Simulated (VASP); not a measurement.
# MgZn15O15 (a cell with a defect) in VASP: single point with PBE

Aim: the single point of MgZn15O15 (a cell with a defect) with PBE.

Everything below comes from runs of VASP 6.6.1. Logs are shortened: lines on timing, memory, paths and dates and some standing lists are left out, and cuts for length are marked.

**1. The cell of the first run**

The cell holds a defect, 31 atoms: a = 6.560 Å, b = 6.560 Å, c = 10.588 Å, α = 90.00°, β = 90.00°, γ = 120.00°.

**2. Single point, PBE**

The input, INCAR:

```
ALGO = Normal
EDIFF = 1E-6
ENCUT = 520
GGA = PE
GGA_COMPAT = F
ISIF = 2
ISMEAR = -1
LASPH = T
LCHARG = F
LREAL = Auto
LWAVE = F
NBANDS = 157
NELM = 120
PREC = Accurate
SIGMA = 0.01
```

The input, KPOINTS:

```
k-points
0
Gamma
  1 1 1
```

The input, POSCAR:

```
MgZn15O15
1.0
    6.5598299800      0.0000000000      0.0000000000
   -3.2799149900      5.6809794100      0.0000000000
    0.0000000000      0.0000000000     10.5880969600
Zn O Mg
15 15 1
Direct
    0.3242559412      0.1612864497      0.2519543418
    0.1634281819      0.3301860233      0.0002021138
    0.3439553946      0.1711233099      0.7506728575
    0.1635605829      0.3304352761      0.5036723804
    0.3305532220      0.6644415914      0.2515600310
    0.1634301346      0.8315449959      0.0001977693
    0.3305615769      0.6644570817      0.7541852922
    0.1635391316      0.8314346276      0.5036751193
    0.8336939846      0.1612977154      0.2519494306
    0.6638844676      0.3310863962      0.0077633403
    0.8238938270      0.1711938963      0.7506756908
    0.8336898196      0.6707169178      0.2519540584
    0.6647821950      0.8315319699      0.0001986193
    0.8238195479      0.6510507666      0.7506672852
    0.6645639892      0.8314650801      0.5036706804
    0.1637360232      0.3308047547      0.1881613861
    0.3349472122      0.1666261980      0.9380940728
    0.1626844569      0.3286574137      0.6925478703
    0.3305546883      0.6644429996      0.4401705063
    0.1637300513      0.8312512085      0.1881576083
    0.3305486074      0.6644250450      0.9406847177
    0.1626334241      0.8323305998      0.6925515537
    0.8303015260      0.1647090990      0.4420820869
    0.6638802860      0.3310990701      0.1976479822
    0.8283504638      0.1666181008      0.9380967172
    0.3310697377      0.1646939608      0.4420872814
    0.8302880391      0.6639237230      0.4420903981
    0.6641896983      0.8312527927      0.1881604416
    0.8283470629      0.6600198187      0.9380882171
    0.6663619152      0.8323892165      0.6925489092
    0.6638867910      0.3311062872      0.4812629710
```

Potentials or basis: VASP PAW PBE potentials, release 64 (Zn, O, Mg).

Launch:

```
$ cat potpaw_PBE.64/Zn/POTCAR potpaw_PBE.64/O/POTCAR potpaw_PBE.64/Mg/POTCAR > POTCAR
$ mpirun -np 1 vasp_gam > vasp.out
```

OUTCAR:

```text
EDIFF = 1E-6
   ENCUT = 520
   GGA = PE
   ISIF = 2
   ISMEAR = -1
   LASPH = T
   LREAL = Auto
   NELM = 120
   PREC = Accurate

 ion  position               nearest neighbor table
   1  0.324  0.161  0.252-  20 1.99  16 1.99  24 2.01  26 2.01  31 3.10
   2  0.163  0.330  0.000-  16 1.99  21 2.00  25 2.01  17 2.01
   3  0.344  0.171  0.751-  17 1.99  22 2.02  18 2.02
   4  0.164  0.330  0.504-  18 2.00  26 2.00  23 2.00  19 2.01  31 3.29  31 3.29
   5  0.331  0.664  0.252-  19 2.00  20 2.01  16 2.01  28 2.01
   6  0.163  0.832  0.000-  20 1.99  21 2.00  17 2.01  29 2.01
   7  0.331  0.664  0.754-  21 1.97  22 2.02  18 2.02  30 2.02
   8  0.164  0.831  0.504-  22 2.00  27 2.00  26 2.00  19 2.01  31 3.29  31 3.29
   9  0.834  0.161  0.252-  16 1.99  28 1.99  24 2.01  23 2.01  31 3.10
  10  0.664  0.331  0.008-  25 2.01  17 2.01  29 2.01  24 2.01
  11  0.824  0.171  0.751-  25 1.99  18 2.02  30 2.02
  12  0.834  0.671  0.252-  28 1.99  20 1.99  24 2.01  27 2.01  31 3.10
  13  0.665  0.832  0.000-  28 1.99  21 2.00  29 2.01  25 2.01
  14  0.824  0.651  0.751-  29 1.99  30 2.02  22 2.02
  15  0.665  0.831  0.504-  30 2.00  23 2.00  27 2.00  19 2.01  31 3.29  31 3.29
  16  0.164  0.331  0.188-   2 1.99   1 1.99   9 1.99   5 2.01
  17  0.335  0.167  0.938-   3 1.99  10 2.01   6 2.01   2 2.01
  18  0.163  0.329  0.693-   4 2.00   7 2.02  11 2.02   3 2.02
  19  0.331  0.664  0.440-   5 2.00   4 2.01  15 2.01   8 2.01
  20  0.164  0.831  0.188-   6 1.99   1 1.99  12 1.99   5 2.01
  21  0.331  0.664  0.941-   7 1.97  13 2.00   6 2.00   2 2.00
  22  0.163  0.832  0.693-   8 2.00   7 2.02   3 2.02  14 2.02
  23  0.830  0.165  0.442-  31 1.94  15 2.00   4 2.00   9 2.01
  24  0.664  0.331  0.198-  10 2.01   9 2.01  12 2.01   1 2.01
  25  0.828  0.167  0.938-  11 1.99  10 2.01   2 2.01  13 2.01
  26  0.331  0.165  0.442-  31 1.94   4 2.00   8 2.00   1 2.01
  27  0.830  0.664  0.442-  31 1.94   8 2.00  15 2.00  12 2.01
  28  0.664  0.831  0.188-  13 1.99  12 1.99   9 1.99   5 2.01
  29  0.828  0.660  0.938-  14 1.99  10 2.01  13 2.01   6 2.01
  30  0.666  0.832  0.693-  15 2.00   7 2.02  14 2.02  11 2.02
  31  0.664  0.331  0.481-  23 1.94  27 1.94  26 1.94  12 3.10   9 3.10   1 3.10  15 3.29   8 3.29
                             4 3.29   4 3.29   8 3.29  15 3.29

  LATTYP: Found a hexagonal cell.
 ALAT       =     6.5598299800
 C/A-ratio  =     1.6140810040

  Lattice vectors:

 A1 = (   6.5598299800,   0.0000000000,   0.0000000000)
 A2 = (  -3.2799149900,   5.6809794100,   0.0000000000)
 A3 = (   0.0000000000,   0.0000000000,  10.5880969600)

Analysis of symmetry for initial positions (statically):
=====================================================================
 Subroutine PRICEL returns:
 Original cell was already a primitive cell.

 Routine SETGRP: Setting up the symmetry group for a
 hexagonal supercell.

 Subroutine GETGRP returns: Found  1 space group operations
 (whereof  1 operations were pure point group operations)
 out of a pool of 24 trial point group operations.

The static configuration has the point symmetry C_1 .

Analysis of symmetry for dynamics (positions and initial velocities):
=====================================================================
 Subroutine PRICEL returns:
 Original cell was already a primitive cell.

 Routine SETGRP: Setting up the symmetry group for a
 hexagonal supercell.

 Subroutine GETGRP returns: Found  1 space group operations
 (whereof  1 operations were pure point group operations)
 out of a pool of 24 trial point group operations.

The dynamic configuration has the point symmetry C_1 .

 Subroutine INISYM returns: Found  1 space group operations
 (whereof  1 operations are pure point group operations),
 and found     1 'primitive' translations

----------------------------------------------------------------------------------------

                                     Primitive cell

  volume of cell :     394.5788

  direct lattice vectors                    reciprocal lattice vectors
     6.559829980  0.000000000  0.000000000     0.152442975  0.088012993  0.000000000
    -3.279914990  5.680979410  0.000000000     0.000000000  0.176025986  0.000000000
     0.000000000  0.000000000 10.588096960     0.000000000  0.000000000  0.094445678

  length of vectors
     6.559829980  6.559829982 10.588096960     0.176025986  0.176025986  0.094445678

  position of ions in fractional coordinates (direct lattice)
     0.324255941  0.161286450  0.251954342
     0.163428182  0.330186023  0.000202114
     0.343955395  0.171123310  0.750672857
     0.163560583  0.330435276  0.503672380
     0.330553222  0.664441591  0.251560031
     0.163430135  0.831544996  0.000197769
[... 23 lines left out ...]
     0.666361915  0.832389216  0.692548909
     0.663886791  0.331106287  0.481262971

  ion indices of the primitive-cell ions
   primitive index   ion index
                 1           1
                 2           2
                 3           3
                 4           4
                 5           5
                 6           6
[... 23 lines left out ...]
                30          30
                31          31

----------------------------------------------------------------------------------------

 KPOINTS: k-points

Automatic generation of k-mesh.
 Grid dimensions read from file:
 generate k-points for:    1    1    1

 Generating k-lattice:

  Cartesian coordinates                     Fractional coordinates (reciprocal lattice)
     0.152442975  0.088012993  0.000000000     1.000000000  0.000000000  0.000000000
     0.000000000  0.176025986  0.000000000     0.000000000  1.000000000  0.000000000
     0.000000000  0.000000000  0.094445678     0.000000000  0.000000000  1.000000000

  Length of vectors
     0.176025986  0.176025986  0.094445678

  Shift w.r.t. Gamma in fractional coordinates (k-lattice)
     0.000000000  0.000000000  0.000000000

 Subroutine IBZKPT returns following result:
 ===========================================

 Found      1 irreducible k-points:

 Following reciprocal coordinates:
            Coordinates               Weight
  0.000000  0.000000  0.000000      1.000000
   k-points           NKPTS =      1   k-points in BZ     NKDIM =      1   number of bands    NBANDS=    157
   number of dos      NEDOS =    301   number of ions     NIONS =     31
   total plane-waves  NPLWV = 200000
   dimension x,y,z NGX =    50 NGY =   50 NGZ =   80
   dimension x,y,z NGXF=   100 NGYF=  100 NGZF=  160
   ions per type =              15  15   1
   NGX,Y,Z   is equivalent  to a cutoff of  12.67, 12.67, 12.56 a.u.
   NGXF,Y,Z  is equivalent  to a cutoff of  25.34, 25.34, 25.12 a.u.
 SYSTEM =  unknown system
   PREC   = accura    normal or accurate (medium, high low for compatibility)
   ISTART =      0    job   : 0-new  1-cont  2-samecut
   ICHARG =      2    charge: 1-file 2-atom 10-const
   ISPIN  =      1    spin polarized calculation?
   LNONCOLLINEAR =      F non collinear calculations
   LSORBIT =      F    spin-orbit coupling
   LASPH  =      T    aspherical Exc in radial PAW
   ENCUT  =  520.0 eV  38.22 Ry    6.18 a.u.  12.20 12.20 19.69*2*pi/ulx,y,z
   NELM   =    120;   NELMIN=  2; NELMDL= -5     # of ELM steps
   EDIFF  = 0.1E-05   stopping-criterion for ELM
   LREAL  =      T    real-space projection
   EDIFFG = 0.1E-04   stopping-criterion for IOM
   NSW    =      0    number of steps for IOM
[... 5 lines left out ...]
   TEBEG  =    0.0;   TEEND  =   0.0 temperature during run
   PSTRESS=    0.0 pullay stress
   NELECT =     272.0000    total number of electrons
   NUPDOWN=      -1.0000    fix difference up-down
   EMIN   =  10.00;   EMAX   =-10.00  energy-range for DOS
   EFERMI =   0.00;   METHOD = LEGACY
   ISMEAR =    -1;   SIGMA  =   0.01  broadening in eV -4-tet -1-fermi 0-gaus
   EFERMI_NEDOS =   21; number of points for ismear=-14 and -15
   IALGO  =     38    algorithm
   IMIX   =      4    mixing-type and parameters
     AMIX     =   0.40;   BMIX     =  1.00
     AMIX_MAG =   1.60;   BMIX_MAG =  1.00
  volume/ion in A,a.u.               =      12.73        85.90
  Fermi-wavevector in a.u.,A,eV,Ry     =   1.446172  2.732868 28.455401  2.091413
  Thomas-Fermi vector in A             =   2.564271
   LORBIT       =      0    0 simple, 1 ext, 2 COOP (PROOUT), +10 PAW based schemes
   GGA     = PE    functional components
   LHFCALC =     F    Hartree Fock is set to
   AEXX    =    0.0000 exact exchange contribution
   IVDW    =     0    specifies the selected vdW correction
   LEPSILON=     F    determine dielectric tensor
   LRPA    =     F    only Hartree local field effects (RPA)
 non-spin polarized calculation
  energy-cutoff  :      520.00
  volume of cell :      394.58
 maximum number of plane-waves:      5306
 NGX is ok and might be reduce to    50
   NGX = 25   NGY = 25   NGZ = 39

 number of electron     272.0000032 magnetization

 Free energy of the ion-electron system (eV)
  ---------------------------------------------------
  ext. energy  EPLUGINS =         0.00000000
  ---------------------------------------------------
  free energy    TOTEN  =      -133.23777458 eV

  energy without entropy =     -133.23777458  energy(sigma->0) =     -133.23777458

 E-fermi :   1.2472     XC(G=0): -10.5338

 val. band max:        0.9559264229   @ k =   0.0000   0.0000   0.0000
 cond. band min:       2.7405234679   @ k =   0.0000   0.0000   0.0000
 fundamental gap:      1.7845970450
 Fermi energy:         1.2472267175

 k-point     1 :       0.0000    0.0000    0.0000
  band No.  band energies     occupation
      1     -16.7198      2.00000
      2     -16.4300      2.00000
      3     -16.3802      2.00000
      4     -16.1905      2.00000
      5     -16.1904      2.00000
      6     -16.0736      2.00000
[... 140 lines left out ...]
    147       6.5246      0.00000
    148       6.5897      0.00000
 [bands above 148 left out]

------------------------ aborting loop because EDIFF is reached ----------------------------------------

  FORCE on cell =-STRESS in cart. coord.  units (eV):
  Direction    XX          YY          ZZ          XY          YZ          ZX
  --------------------------------------------------------------------------------------
  -------------------------------------------------------------------------------------
  Total        6.0217546      6.0293123     -2.3197711      0.0097496      0.0000112      0.0024171
  in kB       24.4511859     24.4818738     -9.4193732      0.0395879      0.0000454      0.0098144
  external PRESSURE =      13.1712288 kB  Pullay stress =       0.0000000 kB

 VOLUME and BASIS-vectors are now :
 -----------------------------------------------------------------------------
  energy-cutoff  :      520.00
  volume of cell :      394.58
      direct lattice vectors                 reciprocal lattice vectors
     6.559829980  0.000000000  0.000000000     0.152442975  0.088012993  0.000000000
    -3.279914990  5.680979410  0.000000000     0.000000000  0.176025986  0.000000000
     0.000000000  0.000000000 10.588096960     0.000000000  0.000000000  0.094445678

 POSITION                                       TOTAL-FORCE (eV/Angst)
 -----------------------------------------------------------------------------------
      1.59806      0.91626      2.66772         0.008428      0.005207      0.005554
     -0.01092      1.87578      0.00214         0.001549     -0.005845     -0.003576
      1.69502      0.97215      7.94820         0.042899      0.025600     -0.030598
     -0.01087      1.87720      5.33293         0.000853      0.006975     -0.001596
     -0.01094      3.77468      2.66354        -0.000870      0.000930     -0.000855
     -1.65532      4.72399      0.00209        -0.004297      0.004221     -0.003427
[... 23 lines left out ...]
      1.64106      4.72879      7.33278        -0.002340     -0.001489     -0.001660
      3.26898      1.88101      5.09566        -0.000112     -0.000340     -0.002946
 -----------------------------------------------------------------------------------
    total drift:                                0.006633     -0.003466     -0.013257

  FREE ENERGIE OF THE ION-ELECTRON SYSTEM (eV)
  ---------------------------------------------------
  free  energy   TOTEN  =      -133.2377745801 eV

  energy  without entropy=     -133.2377745801  energy(sigma->0) =     -133.23777458
```

Run time: 6.8 min. Hardware: 1 thread of Intel Xeon (Emerald Rapids), shared host; peak memory 0.47 GiB.

Results:

* Free energy: -133.2378 eV
* Pressure: 1.3 GPa
* Largest force: 0.065 eV/Å
* Band gap on the k mesh: 1.78 eV

Forces in eV/Å, atoms in the order of the input:
```
Zn   0.008  0.005  0.006
Zn   0.002 -0.006 -0.004
Zn   0.043  0.026 -0.031
Zn   0.001  0.007 -0.002
Zn  -0.001  0.001 -0.001
Zn  -0.004  0.004 -0.003
Zn  -0.001  0.001 -0.007
Zn   0.007 -0.002 -0.001
Zn  -0.005  0.005  0.006
Zn   0.001  0.000  0.015
Zn  -0.042  0.025 -0.031
Zn   0.001 -0.008  0.006
Zn   0.006  0.004 -0.003
Zn   0.001 -0.049 -0.031
Zn  -0.005 -0.004 -0.002
O   -0.004  0.002  0.005
O    0.002  0.000  0.007
O    0.000  0.000  0.000
O   -0.001 -0.002  0.000
O   -0.001 -0.003  0.004
O   -0.001 -0.001  0.007
O    0.002 -0.001 -0.001
O   -0.054  0.031  0.011
O   -0.001 -0.001  0.008
O    0.001 -0.001  0.007
O    0.055  0.033  0.013
O    0.000 -0.062  0.012
O   -0.008 -0.004  0.005
O   -0.001  0.003  0.009
O   -0.002 -0.001 -0.002
Mg   0.000  0.000 -0.003
```

Stress tensor (GPa, compression positive):
```
 2.45  0.00  0.00
 0.00  2.45  0.00
 0.00  0.00 -0.94
```

Caveat: the k points lie up to 1.11 Å⁻¹ apart, too coarse for converged energies, forces and pressures.
